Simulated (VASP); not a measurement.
# Sc2BSb3 (I4/mmm) in VASP: notebook

Runs on Sc2BSb3. Level: PBE. Tasks: single point.

All numbers are computed with VASP 6.6.1; they aren't measurements. Logs are shortened: lines on timing, memory, paths and dates and some standing lists are left out, and cuts for length are marked.

**1. The cell of the first run**

It takes space group I4/mmm (No. 139, tetragonal). Conventional cell: a = 5.738 Å, b = 5.738 Å, c = 10.441 Å, α = 90.00°, β = 90.00°, γ = 90.00°. Sc (site symmetry 4mm) has 1 B at 2.43 Å and 5 Sb at 2.80 to 2.88 Å within 3.2 Å. Within 3.2 Å of B (site symmetry 4/mmm) lie 2 Sc at 2.43 Å. Within 3.9 Å of Sb (site symmetry -4m2) lie 4 Sc at 2.88 Å and 4 B at 3.88 Å and 4 Sb at 3.88 Å. Within 3.7 Å of Sb (site symmetry 4/mmm) lie 2 Sc at 2.80 Å.

The cell was generated, and may not be a known phase.

**2. Single point, PBE**

Input file INCAR:

```
SYSTEM = Sc2BSb3
  PREC = Accurate
  ENCUT = 500
  EDIFF = 1E-6
  ISMEAR = 0
  SIGMA = 0.2
  LREAL = .FALSE.
  LASPH = .TRUE.
  NELM = 120
  ALGO = Normal
  ISIF = 2
  LWAVE = .FALSE.
  LCHARG = .FALSE.
  GGA = PE
  NBANDS = 29
  GGA_COMPAT = .FALSE.
```

Input file KPOINTS:

```
regular mesh
0
G
  4 4 4
  0 0 0
```

Input file POSCAR:

```
Sc2BSb3
1.0
   -2.8690919335      2.8690919335      5.2203710995
    2.8690919335     -2.8690919335      5.2203710995
    2.8690919335      2.8690919335     -5.2203710995
Sc B Sb
2 1 3
Direct
    0.7322935527      0.7322935527      0.0000000000
    0.2677064473      0.2677064473      0.0000000000
    0.5000000000      0.5000000000      0.0000000000
    0.7500000000      0.2500000000      0.5000000000
    0.2500000000      0.7500000000      0.5000000000
    0.0000000000      0.0000000000      0.0000000000
```

Potentials or basis: VASP PAW PBE potentials, release 64 (Sc_sv, B, Sb).

Launch:

```
$ cat potpaw_PBE.64/Sc_sv/POTCAR potpaw_PBE.64/B/POTCAR potpaw_PBE.64/Sb/POTCAR > POTCAR
$ mpirun -np 1 vasp_std > vasp.out
```

OUTCAR:

```text
SYSTEM = Sc2BSb3
   PREC = Accurate
   ENCUT = 500
   EDIFF = 1E-6
   ISMEAR = 0
   LREAL = .FALSE.
   LASPH = .TRUE.
   NELM = 120
   ISIF = 2
   GGA = PE

 ion  position               nearest neighbor table
   1  0.732  0.732  0.000-   3 2.43   6 2.80   5 2.88   4 2.88   4 2.88   5 2.88
   2  0.268  0.268  0.000-   3 2.43   6 2.80   5 2.88   4 2.88   5 2.88   4 2.88
   3  0.500  0.500  0.000-   1 2.43   2 2.43
   4  0.750  0.250  0.500-   2 2.88   1 2.88   2 2.88   1 2.88
   5  0.250  0.750  0.500-   2 2.88   1 2.88   2 2.88   1 2.88
   6  0.000  0.000  0.000-   1 2.80   2 2.80

  LATTYP: Found a body centered tetragonal cell.
 ALAT       =     5.7381838670
 C/A-ratio  =     1.8195203293

  Lattice vectors:

 A1 = (  -2.8690919335,   2.8690919335,   5.2203710995)
 A2 = (   2.8690919335,  -2.8690919335,   5.2203710995)
 A3 = (   2.8690919335,   2.8690919335,  -5.2203710995)

Analysis of symmetry for initial positions (statically):
=====================================================================
 Subroutine PRICEL returns:
 Original cell was already a primitive cell.

 Routine SETGRP: Setting up the symmetry group for a
 body centered tetragonal supercell.

 Subroutine GETGRP returns: Found 16 space group operations
 (whereof 16 operations were pure point group operations)
 out of a pool of 16 trial point group operations.

The static configuration has the point symmetry D_4h.

Analysis of symmetry for dynamics (positions and initial velocities):
=====================================================================
 Subroutine PRICEL returns:
 Original cell was already a primitive cell.

 Routine SETGRP: Setting up the symmetry group for a
 body centered tetragonal supercell.

 Subroutine GETGRP returns: Found 16 space group operations
 (whereof 16 operations were pure point group operations)
 out of a pool of 16 trial point group operations.

The dynamic configuration has the point symmetry D_4h.

 Subroutine INISYM returns: Found 16 space group operations
 (whereof 16 operations are pure point group operations),
 and found     1 'primitive' translations

----------------------------------------------------------------------------------------

                                     Primitive cell

  volume of cell :     171.8899

  direct lattice vectors                    reciprocal lattice vectors
    -2.869091934  2.869091934  5.220371100     0.000000000  0.174271167  0.095778632
     2.869091934 -2.869091934  5.220371100     0.174271167  0.000000000  0.095778632
     2.869091934  2.869091934 -5.220371100     0.174271167  0.174271167  0.000000000

  length of vectors
     6.611781262  6.611781262  6.611781262     0.198856697  0.198856697  0.246456648

  position of ions in fractional coordinates (direct lattice)
     0.732293553  0.732293553  0.000000000
     0.267706447  0.267706447  0.000000000
     0.500000000  0.500000000  0.000000000
     0.750000000  0.250000000  0.500000000
     0.250000000  0.750000000  0.500000000
     0.000000000  0.000000000  0.000000000

  ion indices of the primitive-cell ions
   primitive index   ion index
                 1           1
                 2           2
                 3           3
                 4           4
                 5           5
                 6           6

----------------------------------------------------------------------------------------

 KPOINTS: regular mesh

Automatic generation of k-mesh.
 Grid dimensions read from file:
 generate k-points for:    4    4    4

 Generating k-lattice:

  Cartesian coordinates                     Fractional coordinates (reciprocal lattice)
     0.000000000  0.043567792  0.023944658     0.250000000  0.000000000 -0.000000000
     0.043567792  0.000000000  0.023944658     0.000000000  0.250000000 -0.000000000
     0.043567792  0.043567792  0.000000000     0.000000000  0.000000000  0.250000000

  Length of vectors
     0.049714174  0.049714174  0.061614162

  Shift w.r.t. Gamma in fractional coordinates (k-lattice)
     0.000000000  0.000000000  0.000000000

 Subroutine IBZKPT returns following result:
 ===========================================

 Found     13 irreducible k-points:

 Following reciprocal coordinates:
            Coordinates               Weight
  0.000000  0.000000  0.000000      1.000000
  0.250000  0.000000 -0.000000      8.000000
  0.500000  0.000000 -0.000000      4.000000
  0.250000  0.250000 -0.000000      8.000000
  0.500000  0.250000 -0.000000     16.000000
 -0.250000  0.250000  0.000000      4.000000
  0.500000  0.500000 -0.000000      2.000000
  0.250000  0.250000  0.250000      2.000000
 -0.250000  0.250000  0.250000      4.000000
  0.500000  0.500000  0.250000      4.000000
 -0.250000  0.500000  0.250000      8.000000
 -0.250000 -0.250000  0.250000      2.000000
  0.500000  0.500000  0.500000      1.000000
   k-points           NKPTS =     13   k-points in BZ     NKDIM =     13   number of bands    NBANDS=     29
   number of dos      NEDOS =    301   number of ions     NIONS =      6
   total plane-waves  NPLWV = 110592
   dimension x,y,z NGX =    48 NGY =   48 NGZ =   48
   dimension x,y,z NGXF=    96 NGYF=   96 NGZF=   96
   ions per type =               2   1   3
   NGX,Y,Z   is equivalent  to a cutoff of  12.07, 12.07, 12.07 a.u.
   NGXF,Y,Z  is equivalent  to a cutoff of  24.14, 24.14, 24.14 a.u.
 SYSTEM =  Sc2BSb3
   PREC   = accura    normal or accurate (medium, high low for compatibility)
   ISTART =      0    job   : 0-new  1-cont  2-samecut
   ICHARG =      2    charge: 1-file 2-atom 10-const
   ISPIN  =      1    spin polarized calculation?
   LNONCOLLINEAR =      F non collinear calculations
   LSORBIT =      F    spin-orbit coupling
   LASPH  =      T    aspherical Exc in radial PAW
   ENCUT  =  500.0 eV  36.75 Ry    6.06 a.u.  12.05 12.05 12.05*2*pi/ulx,y,z
   NELM   =    120;   NELMIN=  2; NELMDL= -5     # of ELM steps
   EDIFF  = 0.1E-05   stopping-criterion for ELM
   LREAL  =      F    real-space projection
   EDIFFG = 0.1E-04   stopping-criterion for IOM
   NSW    =      0    number of steps for IOM
   IBRION =     -1    ionic relax: 0-MD 1-quasi-New 2-CG
   NFREE  =      0    steps in history (QN), initial steepest desc. (CG)
   ISIF   =      2    stress and relaxation
   ISYM   =      2    0-nonsym 1-usesym 2-fastsym
   POTIM  = 0.5000    time-step for ionic-motion
   TEBEG  =    0.0;   TEEND  =   0.0 temperature during run
   PSTRESS=    0.0 pullay stress
   NELECT =      40.0000    total number of electrons
   NUPDOWN=      -1.0000    fix difference up-down
   EMIN   =  10.00;   EMAX   =-10.00  energy-range for DOS
   EFERMI =   0.00;   METHOD = LEGACY
   ISMEAR =     0;   SIGMA  =   0.20  broadening in eV -4-tet -1-fermi 0-gaus
   EFERMI_NEDOS =   21; number of points for ismear=-14 and -15
   IALGO  =     38    algorithm
   IMIX   =      4    mixing-type and parameters
     AMIX     =   0.40;   BMIX     =  1.00
     AMIX_MAG =   1.60;   BMIX_MAG =  1.00
  volume/ion in A,a.u.               =      28.65       193.33
  Fermi-wavevector in a.u.,A,eV,Ry     =   1.006958  1.902875 13.795826  1.013965
  Thomas-Fermi vector in A             =   2.139733
   LORBIT       =      0    0 simple, 1 ext, 2 COOP (PROOUT), +10 PAW based schemes
   GGA     = PE    functional components
   LHFCALC =     F    Hartree Fock is set to
   AEXX    =    0.0000 exact exchange contribution
   IVDW    =     0    specifies the selected vdW correction
   LEPSILON=     F    determine dielectric tensor
   LRPA    =     F    only Hartree local field effects (RPA)
 non-spin polarized calculation
 Gauss-broadening in eV      SIGMA  =   0.20
  energy-cutoff  :      500.00
  volume of cell :      171.89
 maximum number of plane-waves:      4424
   NGX = 25   NGY = 25   NGZ = 25

 number of electron      40.0000001 magnetization

 Free energy of the ion-electron system (eV)
  ---------------------------------------------------
  ext. energy  EPLUGINS =         0.00000000
  ---------------------------------------------------
  free energy    TOTEN  =       -29.42855325 eV

  energy without entropy =      -29.33702558  energy(sigma->0) =      -29.38278941

 E-fermi :   4.0533     XC(G=0):  -9.0311

 val. band max:        4.0399216551   @ k =   0.5000   0.5000   0.2500
 cond. band min:       4.1202332581   @ k =   0.2500   0.2500  -0.0000
 fundamental gap:      0.0803116030
 Fermi energy:         4.0532559326

 k-point     1 :       0.0000    0.0000    0.0000
  band No.  band energies     occupation
      1     -45.0965      2.00000
      2     -45.0939      2.00000
      3     -23.8061      2.00000
      4     -23.8061      2.00000
      5     -23.7834      2.00000
      6     -23.7834      2.00000
[... 21 lines left out ...]
     28       6.2134      0.00000
     29       7.0018      0.00000

 k-point     2 :       0.2500    0.0000   -0.0000
  band No.  band energies     occupation
      1     -45.0961      2.00000
      2     -45.0943      2.00000
      3     -23.8027      2.00000
      4     -23.8023      2.00000
      5     -23.7867      2.00000
      6     -23.7862      2.00000
[... 21 lines left out ...]
     28       6.7224      0.00000
     29       7.0338      0.00000

 k-point     3 :       0.5000    0.0000   -0.0000
  band No.  band energies     occupation
      1     -45.0953      2.00000
      2     -45.0952      2.00000
      3     -23.7946      2.00000
      4     -23.7946      2.00000
      5     -23.7937      2.00000
      6     -23.7937      2.00000
[... 21 lines left out ...]
     28       6.7726      0.00000
     29       6.8107      0.00000

 k-point     4 :       0.2500    0.2500   -0.0000
  band No.  band energies     occupation
      1     -45.0960      2.00000
      2     -45.0946      2.00000
      3     -23.8090      2.00000
      4     -23.7975      2.00000
      5     -23.7908      2.00000
      6     -23.7792      2.00000
[... 21 lines left out ...]
     28       6.7990      0.00000
     29       7.0715      0.00000

 k-point     5 :       0.5000    0.2500   -0.0000
  band No.  band energies     occupation
      1     -45.0954      2.00000
      2     -45.0953      2.00000
      3     -23.8069      2.00000
      4     -23.8066      2.00000
      5     -23.7809      2.00000
      6     -23.7807      2.00000
[... 21 lines left out ...]
     28       7.0971      0.00000
     29       7.1519      0.00000

 k-point     6 :      -0.2500    0.2500    0.0000
  band No.  band energies     occupation
      1     -45.0959      2.00000
      2     -45.0947      2.00000
      3     -23.8089      2.00000
      4     -23.7977      2.00000
      5     -23.7906      2.00000
      6     -23.7793      2.00000
[... 21 lines left out ...]
     28       7.1211      0.00000
     29       7.1972      0.00000

 k-point     7 :       0.5000    0.5000   -0.0000
  band No.  band energies     occupation
      1     -45.0955      2.00000
      2     -45.0953      2.00000
      3     -23.8119      2.00000
      4     -23.8115      2.00000
      5     -23.7752      2.00000
      6     -23.7749      2.00000
[... 21 lines left out ...]
     28       7.2980      0.00000
     29       7.5028      0.00000

 k-point     8 :       0.2500    0.2500    0.2500
  band No.  band energies     occupation
      1     -45.0955      2.00000
      2     -45.0953      2.00000
      3     -23.8117      2.00000
      4     -23.8117      2.00000
      5     -23.7750      2.00000
      6     -23.7750      2.00000
[... 21 lines left out ...]
     28       7.1522      0.00000
     29       7.4482      0.00000

 k-point     9 :      -0.2500    0.2500    0.2500
  band No.  band energies     occupation
      1     -45.0954      2.00000
      2     -45.0952      2.00000
      3     -23.7948      2.00000
      4     -23.7945      2.00000
      5     -23.7938      2.00000
      6     -23.7935      2.00000
[... 21 lines left out ...]
     28       6.8008      0.00000
     29       6.9716      0.00000

 k-point    10 :       0.5000    0.5000    0.2500
  band No.  band energies     occupation
      1     -45.0960      2.00000
      2     -45.0945      2.00000
      3     -23.8092      2.00000
      4     -23.7974      2.00000
      5     -23.7909      2.00000
      6     -23.7790      2.00000
[... 21 lines left out ...]
     28       6.8116      0.00000
     29       7.4295      0.00000

 k-point    11 :      -0.2500    0.5000    0.2500
  band No.  band energies     occupation
      1     -45.0962      2.00000
      2     -45.0942      2.00000
      3     -23.8030      2.00000
      4     -23.8025      2.00000
      5     -23.7864      2.00000
      6     -23.7860      2.00000
[... 21 lines left out ...]
     28       6.6855      0.00000
     29       7.0306      0.00000

 k-point    12 :      -0.2500   -0.2500    0.2500
  band No.  band energies     occupation
      1     -45.0965      2.00000
      2     -45.0938      2.00000
      3     -23.8063      2.00000
      4     -23.8063      2.00000
      5     -23.7833      2.00000
      6     -23.7833      2.00000
[... 21 lines left out ...]
     28       6.4930      0.00000
     29       6.8626      0.00000

 k-point    13 :       0.5000    0.5000    0.5000
  band No.  band energies     occupation
      1     -45.0966      2.00000
      2     -45.0937      2.00000
      3     -23.8065      2.00000
      4     -23.8065      2.00000
      5     -23.7831      2.00000
      6     -23.7831      2.00000
[... 21 lines left out ...]
     28       6.0598      0.00000
     29       6.7834      0.00000

------------------------ aborting loop because EDIFF is reached ----------------------------------------

  FORCE on cell =-STRESS in cart. coord.  units (eV):
  Direction    XX          YY          ZZ          XY          YZ          ZX
  --------------------------------------------------------------------------------------
  -------------------------------------------------------------------------------------
  Total       -0.0364668     -0.0364668      0.0838537      0.0000000      0.0000000     -0.0000000
  in kB       -0.3399057     -0.3399057      0.7815960      0.0000000      0.0000000     -0.0000000
  external PRESSURE =       0.0339282 kB  Pullay stress =       0.0000000 kB

 VOLUME and BASIS-vectors are now :
 -----------------------------------------------------------------------------
  energy-cutoff  :      500.00
  volume of cell :      171.89
      direct lattice vectors                 reciprocal lattice vectors
    -2.869091934  2.869091934  5.220371100     0.000000000  0.174271167  0.095778632
     2.869091934 -2.869091934  5.220371100     0.174271167  0.000000000  0.095778632
     2.869091934  2.869091934 -5.220371100     0.174271167  0.174271167  0.000000000

 POSITION                                       TOTAL-FORCE (eV/Angst)
 -----------------------------------------------------------------------------------
      0.00000      0.00000      7.64569        -0.000000     -0.000000      0.022347
      0.00000      0.00000      2.79505        -0.000000     -0.000000     -0.022347
      0.00000      0.00000      5.22037         0.000000      0.000000     -0.000000
      0.00000      2.86909      2.61019         0.000000      0.000000      0.000000
      2.86909      0.00000      2.61019         0.000000      0.000000     -0.000000
      0.00000      0.00000      0.00000         0.000000      0.000000     -0.000000
 -----------------------------------------------------------------------------------
    total drift:                                0.000000     -0.000000      0.000000

  FREE ENERGIE OF THE ION-ELECTRON SYSTEM (eV)
  ---------------------------------------------------
  free  energy   TOTEN  =       -29.4285532450 eV

  energy  without entropy=      -29.3370255776  energy(sigma->0) =      -29.38278941
```

It took 2.3 min on 1 thread of Intel Xeon 8481C, shared host; peak memory 0.34 GiB.

Results:

* Free energy: -29.4286 eV
* Pressure: 0.0 GPa
* Largest force: 0.022 eV/Å
* Band gap on the k mesh: zero (bands 20 and 21 overlap by 0.51 eV)

Forces on the atoms (eV/Å):
```
Sc   0.000  0.000  0.022
Sc   0.000  0.000 -0.022
B    0.000  0.000  0.000
Sb   0.000  0.000  0.000
Sb   0.000  0.000  0.000
Sb   0.000  0.000  0.000
```

Stress tensor (GPa, compression positive):
```
-0.03  0.00  0.00
 0.00 -0.03  0.00
 0.00  0.00  0.08
```

Caveat: spin-orbit coupling is left out, which moves the levels of the heavy elements.

**3. Single point, PBE**

This run uses another cell than the first one, of 27.74 Å³/atom.

Input file INCAR:

```
SYSTEM = Sc2BSb3
PREC     = Accurate       ! precision mode
ENCUT    = 500            ! plane-wave cutoff, eV
EDIFF    = 1E-6           ! SCF threshold, eV
ISMEAR   = 0              ! smearing method
SIGMA    = 0.2            ! smearing width, eV
LREAL    = .FALSE.        ! projectors in reciprocal space
LASPH    = .TRUE.         ! aspherical terms in the spheres
NELM     = 120            ! most SCF steps
ALGO     = Normal         ! electronic algorithm
ISIF     = 2              ! what is computed and relaxed
LWAVE    = .FALSE.        ! write WAVECAR
LCHARG   = .TRUE.         ! write CHGCAR
GGA      = PE             ! functional
LELF     = .TRUE.         ! ELF
LVHAR    = .TRUE.       
NBANDS   = 29             ! bands
GGA_COMPAT= .FALSE.
```

KPOINTS is that of step 2.

Input file POSCAR:

```
Sc2BSb3
1.0
   -2.8714497053      2.8714497053      5.0461141509
    2.8714497053     -2.8714497053      5.0461141509
    2.8714497053      2.8714497053     -5.0461141509
Sc B Sb
2 1 3
Direct
    0.7810938371      0.7810938371      0.0000000000
    0.2189061629      0.2189061629      0.0000000000
    0.0000000000      0.0000000000      0.0000000000
    0.5000000000      0.0000000000      0.5000000000
    0.0000000000      0.5000000000      0.5000000000
    0.5000000000      0.5000000000      0.0000000000
```

Potentials or basis: VASP PAW PBE potentials, release 64 (Sc_sv, B, Sb).

Launch:

```
$ cat potpaw_PBE.64/Sc_sv/POTCAR potpaw_PBE.64/B/POTCAR potpaw_PBE.64/Sb/POTCAR > POTCAR
$ mpirun -np 1 vasp_std > vasp.out
```

Run time: 93 s. Hardware: 1 thread of Intel Xeon 8481C, shared host; peak memory 0.35 GiB.

It converged, with:

```
Free energy            : -28.6982 eV
Pressure               : 0.1 GPa
Largest force          : 0.014 eV/Å
Band gap on the k mesh : zero (bands 20 and 21 overlap by 0.43 eV)
```

Forces in eV/Å, atoms in the order of the input:
```
Sc   0.000  0.000 -0.014
Sc   0.000  0.000  0.014
B    0.000  0.000  0.000
Sb   0.000  0.000  0.000
Sb   0.000  0.000  0.000
Sb   0.000  0.000  0.000
```

Levels at points of the mesh, in eV from the Fermi level:
```csv
k point,band 17,band 18,band 19,band 20,band 21,band 22,band 23,band 24
"(0.00, 0.00, 0.00)",-2.16,-2.08,-1.78,-0.95,0.06,0.83,0.83,1.51
"(0.50, 0.00, 0.00)",-1.01,-0.70,-0.70,-0.48,0.30,0.77,0.81,0.90
"(0.50, 0.50, 0.00)",-0.72,-0.39,-0.37,-0.03,0.13,0.21,0.22,1.02
"(0.50, 0.50, 0.50)",-2.35,-1.11,-0.29,0.15,0.29,0.53,0.53,0.53
```

Caveat: semilocal functionals underestimate gaps, and a narrow one can read as zero; spin-orbit coupling is left out, which moves the levels of the heavy elements.

The gap in the log of VASP goes by the Fermi energy; the results here count the filled bands.